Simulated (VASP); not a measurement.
# Ag (Fm-3m) in VASP: further runs

Runs on Ag. Level: PBE. Tasks: single point.

Everything below comes from runs of VASP 6.6.1. Logs are shortened: lines on timing, memory, paths and dates and some standing lists are left out, and cuts for length are marked.

### Step 1. The cell of the first run

It takes space group Fm-3m (No. 225, cubic). Conventional cell: a = 4.148 Å, b = 4.148 Å, c = 4.148 Å, α = 90.00°, β = 90.00°, γ = 90.00°. Ag (site symmetry m-3m) has 12 Ag at 2.93 Å within 3.9 Å.

### Step 2. Single point, PBE

Contents of INCAR:

```
SYSTEM = Ag
PREC = Accurate
ENCUT = 500
EDIFF = 1E-6
ISMEAR = -1
SIGMA = 0.1
LREAL = .False.
LASPH = .True.
NELM = 120
ALGO = Normal
ISIF = 2
LWAVE = .False.
LCHARG = .True.
GGA = PE
LELF = .True.
LVHAR = .True.
NBANDS = 12
GGA_COMPAT = .False.
```

Contents of KPOINTS:

```
regular mesh
0
Gamma
  13 13 13
  0 0 0
```

Contents of POSCAR:

```
Ag
1.0
    0.0000000000      2.0737611499      2.0737611499
    2.0737611499      0.0000000000      2.0737611499
    2.0737611499      2.0737611499      0.0000000000
Ag
1
Direct
    0.0000000000      0.0000000000      0.0000000000
```

Potentials or basis: VASP PAW PBE potentials, release 64 (Ag).

Launch:

```bash
> cat potpaw_PBE.64/Ag/POTCAR > POTCAR
> mpirun -np 1 vasp_std > vasp.out
```

OUTCAR:

```text
SYSTEM = Ag
   PREC = Accurate
   ENCUT = 500
   EDIFF = 1E-6
   ISMEAR = -1
   LREAL = .False.
   LASPH = .True.
   NELM = 120
   ISIF = 2
   GGA = PE

 ion  position               nearest neighbor table
   1  0.000  0.000  0.000-

  LATTYP: Found a face centered cubic cell.
 ALAT       =     4.1475222998

  Lattice vectors:

 A1 = (   0.0000000000,   2.0737611499,   2.0737611499)
 A2 = (   2.0737611499,   0.0000000000,   2.0737611499)
 A3 = (   2.0737611499,   2.0737611499,   0.0000000000)

Analysis of symmetry for initial positions (statically):
=====================================================================
 Subroutine PRICEL returns:
 Original cell was already a primitive cell.

 Routine SETGRP: Setting up the symmetry group for a
 face centered cubic supercell.

 Subroutine GETGRP returns: Found 48 space group operations
 (whereof 48 operations were pure point group operations)
 out of a pool of 48 trial point group operations.

The static configuration has the point symmetry O_h .

Analysis of symmetry for dynamics (positions and initial velocities):
=====================================================================
 Subroutine PRICEL returns:
 Original cell was already a primitive cell.

 Routine SETGRP: Setting up the symmetry group for a
 face centered cubic supercell.

 Subroutine GETGRP returns: Found 48 space group operations
 (whereof 48 operations were pure point group operations)
 out of a pool of 48 trial point group operations.

The dynamic configuration has the point symmetry O_h .

 Subroutine INISYM returns: Found 48 space group operations
 (whereof 48 operations are pure point group operations),
 and found     1 'primitive' translations

----------------------------------------------------------------------------------------

                                     Primitive cell

  volume of cell :      17.8364

  direct lattice vectors                    reciprocal lattice vectors
     0.000000000  2.073761150  2.073761150    -0.241107806  0.241107806  0.241107806
     2.073761150  0.000000000  2.073761150     0.241107806 -0.241107806  0.241107806
     2.073761150  2.073761150  0.000000000     0.241107806  0.241107806 -0.241107806

  length of vectors
     2.932741143  2.932741143  2.932741143     0.417610969  0.417610969  0.417610969

  position of ions in fractional coordinates (direct lattice)
     0.000000000  0.000000000  0.000000000

  ion indices of the primitive-cell ions
   primitive index   ion index
                 1           1

[... 79 lines left out ...]
   POTIM  = 0.5000    time-step for ionic-motion
   TEBEG  =    0.0;   TEEND  =   0.0 temperature during run
   PSTRESS=    0.0 pullay stress
   NELECT =      11.0000    total number of electrons
   NUPDOWN=      -1.0000    fix difference up-down
   EMIN   =  10.00;   EMAX   =-10.00  energy-range for DOS
   EFERMI =   0.00;   METHOD = LEGACY
   ISMEAR =    -1;   SIGMA  =   0.10  broadening in eV -4-tet -1-fermi 0-gaus
   EFERMI_NEDOS =   21; number of points for ismear=-14 and -15
   IALGO  =     38    algorithm
   IMIX   =      4    mixing-type and parameters
     AMIX     =   0.40;   BMIX     =  1.00
     AMIX_MAG =   1.60;   BMIX_MAG =  1.00
  volume/ion in A,a.u.               =      17.84       120.37
  Fermi-wavevector in a.u.,A,eV,Ry     =   1.393489  2.633313 26.419965  1.941813
  Thomas-Fermi vector in A             =   2.517130
   LORBIT       =      0    0 simple, 1 ext, 2 COOP (PROOUT), +10 PAW based schemes
   GGA     = PE    functional components
   LHFCALC =     F    Hartree Fock is set to
   AEXX    =    0.0000 exact exchange contribution
   IVDW    =     0    specifies the selected vdW correction
   LEPSILON=     F    determine dielectric tensor
   LRPA    =     F    only Hartree local field effects (RPA)
 non-spin polarized calculation
  energy-cutoff  :      500.00
  volume of cell :       17.84
 maximum number of plane-waves:       465
 NGX is ok and might be reduce to    24

 number of electron      11.0000000 magnetization

 Free energy of the ion-electron system (eV)
  ---------------------------------------------------
  ext. energy  EPLUGINS =         0.00000000
  ---------------------------------------------------
  free energy    TOTEN  =        -2.72127027 eV

  energy without entropy =       -2.71060535  energy(sigma->0) =       -2.71593781

 E-fermi :   7.9685     XC(G=0): -11.9433

 val. band max:        7.9531709465   @ k =  -0.4615   0.0769   0.0000
 cond. band min:       7.9999744413   @ k =  -0.3077   0.2308   0.0000
 fundamental gap:      0.0468034948
 Fermi energy:         7.9684740067

 k-point     1 :       0.0000    0.0000    0.0000
  band No.  band energies     occupation
      1       0.3768      2.00000
      2       3.1679      2.00000
      3       3.1679      2.00000
      4       3.1679      2.00000
      5       4.1216      2.00000
      6       4.1216      2.00000
      7      23.7391      0.00000
      8      27.0508      0.00000
      9      27.0508      0.00000
     10      27.0508      0.00000
     11      31.7523      0.00000
     12      32.6111      0.00000
[... 331 lines left out ...]
 k-point    24 :       0.4615    0.1538    0.0000
  band No.  band energies     occupation
      1       2.0466      2.00000
      2       2.9937      2.00000
      3       3.5113      2.00000
      4       3.7477      2.00000
      5       4.8774      2.00000
      6       7.4706      1.98633
      7      13.2716      0.00000
      8      21.7873      0.00000
      9      22.8484      0.00000
     10      24.0185      0.00000
     11      32.1530      0.00000
     12      32.1677      0.00000

 [... further k-points ...]

------------------------ aborting loop because EDIFF is reached ----------------------------------------

  FORCE on cell =-STRESS in cart. coord.  units (eV):
  Direction    XX          YY          ZZ          XY          YZ          ZX
  --------------------------------------------------------------------------------------
  -------------------------------------------------------------------------------------
  Total       -0.0117713     -0.0117713     -0.0117713      0.0000000     -0.0000000     -0.0000000
  in kB       -1.0573772     -1.0573772     -1.0573772      0.0000000     -0.0000000     -0.0000000
  external PRESSURE =      -1.0573772 kB  Pullay stress =       0.0000000 kB

 VOLUME and BASIS-vectors are now :
 -----------------------------------------------------------------------------
  energy-cutoff  :      500.00
  volume of cell :       17.84
      direct lattice vectors                 reciprocal lattice vectors
     0.000000000  2.073761150  2.073761150    -0.241107806  0.241107806  0.241107806
     2.073761150  0.000000000  2.073761150     0.241107806 -0.241107806  0.241107806
     2.073761150  2.073761150  0.000000000     0.241107806  0.241107806 -0.241107806

 POSITION                                       TOTAL-FORCE (eV/Angst)
 -----------------------------------------------------------------------------------
      0.00000      0.00000      0.00000         0.000000      0.000000     -0.000000
 -----------------------------------------------------------------------------------
    total drift:                               -0.000000      0.000000     -0.000000

  FREE ENERGIE OF THE ION-ELECTRON SYSTEM (eV)
  ---------------------------------------------------
  free  energy   TOTEN  =        -2.7212702725 eV

  energy  without entropy=       -2.7106053460  energy(sigma->0) =       -2.71593781
```

OSZICAR:

```text
N       E                     dE             d eps       ncg     rms          rms(c)
DAV:   1     0.487600369735E+02    0.48760E+02   -0.52723E+03  2072   0.785E+02
DAV:   2    -0.223399560927E+01   -0.50994E+02   -0.48073E+02  2324   0.187E+02
DAV:   3    -0.296294552603E+01   -0.72895E+00   -0.72850E+00  2384   0.233E+01
DAV:   4    -0.296507458844E+01   -0.21291E-02   -0.21290E-02  2344   0.133E+00
DAV:   5    -0.296509123658E+01   -0.16648E-04   -0.16649E-04  2368   0.106E-01    0.464E+00
DAV:   6    -0.273025220456E+01    0.23484E+00   -0.95549E-01  2184   0.868E+00    0.308E+00
DAV:   7    -0.272377483050E+01    0.64774E-02   -0.74722E-03  2328   0.829E-01    0.177E+00
DAV:   8    -0.272125731953E+01    0.25175E-02   -0.70204E-04  2272   0.203E-01    0.799E-02
DAV:   9    -0.272126508084E+01   -0.77613E-05   -0.83642E-06  2360   0.210E-02    0.251E-02
DAV:  10    -0.272127065648E+01   -0.55756E-05   -0.40660E-06  2272   0.190E-02    0.489E-03
DAV:  11    -0.272127027254E+01    0.38394E-06   -0.77438E-08  1264   0.232E-03
   1 F= -.27212703E+01 E0= -.27159378E+01  d E =-.106649E-01
```

stdout:

```text
POSCAR found type information on POSCAR Ag
 POSCAR found :  1 types and       1 ions
 scaLAPACK will be used
 LDA part: xc-table for (Slater+PW92), standard interpolation
 POSCAR, INCAR and KPOINTS ok, starting setup
 FFT: planning ... GRIDC
 FFT: planning ... GRID_SOFT
 FFT: planning ... GRID
 WAVECAR not read
 entering main loop
```

Run time: 11 s. Hardware: 1 thread of Intel Xeon 8481C, shared host; peak memory 0.15 GiB.

What came out:

```
Free energy            : -2.7213 eV
Pressure               : -0.1 GPa
Band gap on the k mesh : zero (an odd number of electrons rules out a gap without spin polarisation)
```

### Step 3. Single point, PBE

Contents of INCAR:

```
ALGO = Normal
EDIFF = 1E-6
ENCUT = 500
GGA = PE
GGA_COMPAT = F
ISIF = 2
ISMEAR = -1
LASPH = T
LCHARG = F
LREAL = F
LWAVE = F
NBANDS = 12
NELM = 120
PREC = Accurate
SIGMA = 0.1
```

Contents of KPOINTS:

```
k-points
0
Gamma
  21 21 21
```

POSCAR is that of step 2.

Potentials or basis: VASP PAW PBE potentials, release 64 (Ag).

Launch:

```bash
> cat potpaw_PBE.64/Ag/POTCAR > POTCAR
> mpirun -np 1 vasp_std > vasp.out
```

Wall time 46 s (1 thread of Intel Xeon 8481C, shared host); peak memory 0.18 GiB.

The run converged. Its results:

```
Free energy            : -2.7209 eV
Pressure               : 0.0 GPa
Band gap on the k mesh : zero (an odd number of electrons rules out a gap without spin polarisation)
```

Levels at points of the mesh, in eV from the Fermi level:
```
           k point  band 4  band 5  band 6  band 7  band 8  band 9
(0.00, 0.00, 0.00)   -4.69   -3.73   -3.73   15.88   19.19   19.19
```

(Continued in part 2 of 2.)

The gap in the log of VASP goes by the Fermi energy; the results here count the filled bands.